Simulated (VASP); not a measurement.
# Ga3HN3 in VASP: single point with PBE

Aim: the single point of Ga3HN3 with PBE.

Program: VASP 6.6.1. These are calculated values, not measurements. Logs are shortened: lines on timing, memory, paths and dates and some standing lists are left out, and cuts for length are marked.

### 1 The cell of the first run

The cell holds a slab with vacuum, 7 atoms: a = 3.217 Å, b = 3.217 Å, c = 21.220 Å, α = 90.00°, β = 90.00°, γ = 90.00°.

### 2 Single point, PBE, collinear spin

File INCAR:

```
SYSTEM = Ga3HN3
PREC = Accurate ; ENCUT = 520
EDIFF = 1E-6 ; ISMEAR = 0
SIGMA = 0.05 ; LREAL = .FALSE.
LASPH = .TRUE. ; NELM = 200
ALGO = Normal ; ISIF = 2
LWAVE = .FALSE. ; LCHARG = .FALSE.
ISPIN = 2 ; MAGMOM = 0 0 0 0 0 0 1
LORBIT = 11 ; LDIPOL = .TRUE.
IDIPOL = 3 ; DIPOL = 0.5 0.5 0.339
GGA = PE ; NBANDS = 40
GGA_COMPAT = .FALSE. ; NELMDL = -8
```

File KPOINTS:

```
Automatic mesh
0
G
  8 8 1
  0 0 0
```

File POSCAR:

```
Ga3HN3
1.0
    3.2165072845      0.0000000000      0.0000000000
    0.0000000000      3.2165072845      0.0000000000
    0.0000000000      0.0000000000     21.2198073008
N Ga H
3 3 1
Direct
    0.0000000000      0.5000000000      0.1885031256
    0.5000000000      0.0000000000      0.2956866679
    0.0000000000      0.5000000000      0.4029970648
    0.5000000000      0.5000000000      0.2420948967
    0.0000000000      0.0000000000      0.3470972837
    0.5000000000      0.5000000000      0.4580535140
    1.0000000000      0.7500000000      0.4367016231
```

Potentials or basis: VASP PAW PBE potentials, release 64 (N, Ga_d, H).

Started as:

```bash
$ cat potpaw_PBE.64/N/POTCAR potpaw_PBE.64/Ga_d/POTCAR potpaw_PBE.64/H/POTCAR > POTCAR
$ mpirun -np 1 vasp_std > vasp.out
```

OUTCAR:

```text
SYSTEM = Ga3HN3
   PREC = Accurate
   ENCUT = 520
   EDIFF = 1E-6
   ISMEAR = 0
   LREAL = .FALSE.
   LASPH = .TRUE.
   NELM = 200
   ISIF = 2
   ISPIN = 2
   LORBIT = 11
   GGA = PE
   NELMDL = -8

 ion  position               nearest neighbor table
   1  0.000  0.500  0.189-   4 1.97   4 1.97
   2  0.500  0.000  0.296-   5 1.94   5 1.94   4 1.97   4 1.97
   3  0.000  0.500  0.403-   7 1.08   6 1.99   6 1.99   5 2.00   5 2.00
   4  0.500  0.500  0.242-   1 1.97   1 1.97   2 1.97   2 1.97
   5  0.000  0.000  0.347-   2 1.94   2 1.94   3 2.00   3 2.00
   6  0.500  0.500  0.458-   7 1.85   7 1.85   3 1.99   3 1.99
   7  0.000  0.750  0.437-   3 1.08   6 1.85   6 1.85

  LATTYP: Found a simple tetragonal cell.
 ALAT       =     3.2165072845
 C/A-ratio  =     6.5971581669

  Lattice vectors:

 A1 = (   3.2165072845,   0.0000000000,   0.0000000000)
 A2 = (   0.0000000000,   3.2165072845,   0.0000000000)
 A3 = (   0.0000000000,   0.0000000000,  21.2198073008)

Analysis of symmetry for initial positions (statically):
=====================================================================
 Subroutine PRICEL returns:
 Original cell was already a primitive cell.

 Routine SETGRP: Setting up the symmetry group for a
 simple tetragonal supercell.

 Subroutine GETGRP returns: Found  2 space group operations
 (whereof  2 operations were pure point group operations)
 out of a pool of 16 trial point group operations.

The static configuration has the point symmetry C_1h.

Analysis of symmetry for dynamics (positions and initial velocities):
=====================================================================
 Subroutine PRICEL returns:
 Original cell was already a primitive cell.

 Routine SETGRP: Setting up the symmetry group for a
 simple tetragonal supercell.

 Subroutine GETGRP returns: Found  2 space group operations
 (whereof  2 operations were pure point group operations)
 out of a pool of 16 trial point group operations.

The dynamic configuration has the point symmetry C_1h.

Analysis of structural, dynamic, and magnetic symmetry:
=====================================================================
 Subroutine PRICEL returns:
 Original cell was already a primitive cell.

 Routine SETGRP: Setting up the symmetry group for a
 simple tetragonal supercell.

 Subroutine GETGRP returns: Found  2 space group operations
 (whereof  2 operations were pure point group operations)
 out of a pool of 16 trial point group operations.

The overall configuration has the point symmetry C_1h.

 Subroutine INISYM returns: Found  2 space group operations
 (whereof  2 operations are pure point group operations),
 and found     1 'primitive' translations

----------------------------------------------------------------------------------------

                                     Primitive cell

  volume of cell :     219.5384

  direct lattice vectors                    reciprocal lattice vectors
     3.216507285  0.000000000  0.000000000     0.310896234  0.000000000  0.000000000
     0.000000000  3.216507285  0.000000000     0.000000000  0.310896234  0.000000000
     0.000000000  0.000000000 21.219807301     0.000000000  0.000000000  0.047125781

  length of vectors
     3.216507285  3.216507285 21.219807301     0.310896234  0.310896234  0.047125781

  position of ions in fractional coordinates (direct lattice)
     0.000000000  0.500000000  0.188503126
     0.500000000  0.000000000  0.295686668
     0.000000000  0.500000000  0.402997065
     0.500000000  0.500000000  0.242094897
     0.000000000  0.000000000  0.347097284
     0.500000000  0.500000000  0.458053514
     0.000000000  0.750000000  0.436701623

  ion indices of the primitive-cell ions
   primitive index   ion index
                 1           1
                 2           2
                 3           3
                 4           4
                 5           5
                 6           6
[... 56 lines left out ...]
   total plane-waves  NPLWV =  92160
   dimension x,y,z NGX =    24 NGY =   24 NGZ =  160
   dimension x,y,z NGXF=    48 NGYF=   48 NGZF=  320
   ions per type =               3   3   1
   NGX,Y,Z   is equivalent  to a cutoff of  12.40, 12.40, 12.54 a.u.
   NGXF,Y,Z  is equivalent  to a cutoff of  24.81, 24.81, 25.07 a.u.
 SYSTEM =  Ga3HN3
   PREC   = accura    normal or accurate (medium, high low for compatibility)
   ISTART =      0    job   : 0-new  1-cont  2-samecut
   ICHARG =      2    charge: 1-file 2-atom 10-const
   ISPIN  =      2    spin polarized calculation?
   LNONCOLLINEAR =      F non collinear calculations
   LSORBIT =      F    spin-orbit coupling
   LASPH  =      T    aspherical Exc in radial PAW
   ENCUT  =  520.0 eV  38.22 Ry    6.18 a.u.   5.98  5.98 39.45*2*pi/ulx,y,z
   NELM   =    200;   NELMIN=  2; NELMDL= -8     # of ELM steps
   EDIFF  = 0.1E-05   stopping-criterion for ELM
   LREAL  =      F    real-space projection
   EDIFFG = 0.1E-04   stopping-criterion for IOM
   NSW    =      0    number of steps for IOM
   IBRION =     -1    ionic relax: 0-MD 1-quasi-New 2-CG
   NFREE  =      0    steps in history (QN), initial steepest desc. (CG)
   ISIF   =      2    stress and relaxation
   ISYM   =      2    0-nonsym 1-usesym 2-fastsym
   POTIM  = 0.5000    time-step for ionic-motion
   TEBEG  =    0.0;   TEEND  =   0.0 temperature during run
   PSTRESS=    0.0 pullay stress
   NELECT =      55.0000    total number of electrons
   NUPDOWN=      -1.0000    fix difference up-down
   EMIN   =  10.00;   EMAX   =-10.00  energy-range for DOS
   EFERMI =   0.00;   METHOD = LEGACY
   ISMEAR =     0;   SIGMA  =   0.05  broadening in eV -4-tet -1-fermi 0-gaus
   EFERMI_NEDOS =   21; number of points for ismear=-14 and -15
   IALGO  =     38    algorithm
   IMIX   =      4    mixing-type and parameters
     AMIX     =   0.40;   BMIX     =  1.00
     AMIX_MAG =   1.60;   BMIX_MAG =  1.00
  volume/ion in A,a.u.               =      31.36       211.65
  Fermi-wavevector in a.u.,A,eV,Ry     =   1.032030  1.950253 14.491367  1.065085
  Thomas-Fermi vector in A             =   2.166207
   LORBIT       =     11    0 simple, 1 ext, 2 COOP (PROOUT), +10 PAW based schemes
   GGA     = PE    functional components
   LHFCALC =     F    Hartree Fock is set to
   AEXX    =    0.0000 exact exchange contribution
   IVDW    =     0    specifies the selected vdW correction
   LEPSILON=     F    determine dielectric tensor
   LRPA    =     F    only Hartree local field effects (RPA)
 spin polarized calculation
 Gauss-broadening in eV      SIGMA  =   0.05
  energy-cutoff  :      520.00
  volume of cell :      219.54
 maximum number of plane-waves:      5966
   NGX = 11   NGY = 11   NGZ = 79

 dipolmoment           0.000000      0.000000      0.076527 electrons x Angstroem

 number of electron      55.0000024 magnetization       0.1037301

 dipolmoment           0.000000      0.000000     -0.192342 electrons x Angstroem

 Free energy of the ion-electron system (eV)
  ---------------------------------------------------
  ext. energy  EPLUGINS =         0.00000000
  ---------------------------------------------------
  free energy    TOTEN  =       -32.99966535 eV

  energy without entropy =      -32.99778447  energy(sigma->0) =      -32.99872491

 E-fermi :  -2.2123     XC(G=0):  -4.6710

 val. band max:       -2.2204232520   @ k =  -0.1250   0.5000   0.0000
 cond. band min:      -2.1776621909   @ k =   0.2500   0.2500   0.0000
 fundamental gap:      0.0427610611
 Fermi energy:        -2.2122922766

 spin component 1

 k-point     1 :       0.0000    0.0000    0.0000
  band No.  band energies     occupation
      1     -21.5881      1.00000
      2     -18.8790      1.00000
      3     -17.8432      1.00000
      4     -17.7686      1.00000
      5     -17.7171      1.00000
      6     -17.5126      1.00000
[... 997 lines left out ...]
     38       6.9903      0.00000
     39       7.0778      0.00000

 [... further k-points ...]

 spin component 2

 k-point     1 :       0.0000    0.0000    0.0000
  band No.  band energies     occupation
      1     -21.5860      1.00000
      2     -18.8698      1.00000
      3     -17.8431      1.00000
      4     -17.7684      1.00000
      5     -17.7170      1.00000
      6     -17.5113      1.00000
[... 997 lines left out ...]
     38       7.0070      0.00000
     39       7.0787      0.00000

 [... further k-points ...]

 [bands above 39 left out]

------------------------ aborting loop because EDIFF is reached ----------------------------------------

 vacuum level on the upper side and lower side of the slab       (xc-potential included)        -1.639         1.641

  FORCE on cell =-STRESS in cart. coord.  units (eV):
  Direction    XX          YY          ZZ          XY          YZ          ZX
  --------------------------------------------------------------------------------------
  -------------------------------------------------------------------------------------
  Total        7.4163041     -0.4940613      4.5180428      0.0000000     -1.8604418      0.0000000
  in kB       54.1237148     -3.6056281     32.9723888      0.0000000    -13.5773858      0.0000000
  external PRESSURE =      27.8301585 kB  Pullay stress =       0.0000000 kB

 VOLUME and BASIS-vectors are now :
 -----------------------------------------------------------------------------
  energy-cutoff  :      520.00
  volume of cell :      219.54
      direct lattice vectors                 reciprocal lattice vectors
     3.216507285  0.000000000  0.000000000     0.310896234  0.000000000  0.000000000
     0.000000000  3.216507285  0.000000000     0.000000000  0.310896234  0.000000000
     0.000000000  0.000000000 21.219807301     0.000000000  0.000000000  0.047125781

 POSITION                                       TOTAL-FORCE (eV/Angst)
 -----------------------------------------------------------------------------------
      0.00000      1.60825      4.00000         0.000000     -0.053003      1.609149
      1.60825      0.00000      6.27441         0.000000      0.307931      1.818784
      0.00000      1.60825      8.55152         0.000000      1.269645     -1.254559
      1.60825      1.60825      5.13721         0.000000     -0.010416     -2.799437
      0.00000      0.00000      7.36534         0.000000     -0.128929     -2.444261
      1.60825      1.60825      9.71981         0.000000     -1.308922      3.047241
      0.00000      2.41238      9.26672         0.000000     -0.076306      0.023083
 -----------------------------------------------------------------------------------
    total drift:                               -0.000000      0.000630      0.001217

  FREE ENERGIE OF THE ION-ELECTRON SYSTEM (eV)
  ---------------------------------------------------
  free  energy   TOTEN  =       -32.9996653482 eV

  energy  without entropy=      -32.9977844680  energy(sigma->0) =      -32.99872491

 vacuum level on the upper side and lower side of the slab         2.602         5.967

 total charge

# of ion       s       p       d       tot
------------------------------------------
    1        1.315   2.153   0.000   3.468
    2        1.246   2.476   0.000   3.721
    3        1.256   2.587   0.000   3.843
    4        0.801   0.861  10.149  11.811
    5        0.808   0.823  10.160  11.791
    6        0.983   0.657  10.040  11.680
    7        0.573   0.097   0.000   0.670
--------------------------------------------------
tot          6.982   9.653  30.349  46.984

 magnetization (x)

# of ion       s       p       d       tot
------------------------------------------
    1        0.003   0.060   0.000   0.063
    2        0.001   0.009   0.000   0.009
    3       -0.000   0.002   0.000   0.002
    4       -0.000  -0.001   0.004   0.002
    5       -0.000  -0.000   0.000  -0.000
    6        0.000  -0.000   0.000   0.000
    7       -0.000  -0.000   0.000  -0.000
--------------------------------------------------
tot          0.003   0.070   0.004   0.076
```

It took 71 min on 1 thread of Oxide Virtual Turin-like, shared host; peak memory 0.54 GiB.

Results:

```
Free energy                                           : -32.9997 eV
Largest force                                         : 3.316 eV/Å
Net moment                                            : 0.10 μB per cell
Site moments                                          : N +0.06, +0.01, +0.00; Ga +0.00, -0.00 (each value once); H -0.00 μB
Valence electrons inside the program's atomic spheres : N 3.47, 3.72, 3.84; Ga 11.81, 11.79, 11.68; H 0.67
```

Forces on the atoms (eV/Å):
```
N    0.000 -0.053  1.609
N    0.000  0.308  1.819
N    0.000  1.270 -1.255
Ga   0.000 -0.010 -2.799
Ga   0.000 -0.129 -2.444
Ga   0.000 -1.309  3.047
H    0.000 -0.076  0.023
```

Levels at points of the mesh, in eV from the Fermi level:
Spin up:
```csv
k point,band 24,band 25,band 26,band 27,band 28,band 29,band 30,band 31
"(0.00, 0.00, 0.00)",-2.84,-2.62,-0.73,-0.26,0.59,0.99,2.20,3.26
"(0.50, 0.00, 0.00)",-2.70,-2.20,-1.34,-0.84,0.92,1.11,3.79,4.39
"(0.00, 0.50, 0.00)",-2.55,-1.47,-1.14,-0.42,-0.25,-0.13,3.02,4.23
"(0.50, 0.50, 0.00)",-4.39,-2.87,-1.17,-0.81,-0.52,0.49,2.23,3.27
```
Spin down:
```
           k point  band 24  band 25  band 26  band 27  band 28  band 29  band 30  band 31
(0.00, 0.00, 0.00)    -2.84    -2.54    -0.67    -0.21     0.78     1.00     2.21     3.27
(0.50, 0.00, 0.00)    -2.68    -2.18    -1.33    -0.71     1.01     1.20     3.79     4.40
(0.00, 0.50, 0.00)    -2.54    -1.39    -1.10    -0.47    -0.20     0.04     3.03     4.22
(0.50, 0.50, 0.00)    -4.38    -2.84    -1.04    -0.81    -0.37     0.49     2.20     3.32
```
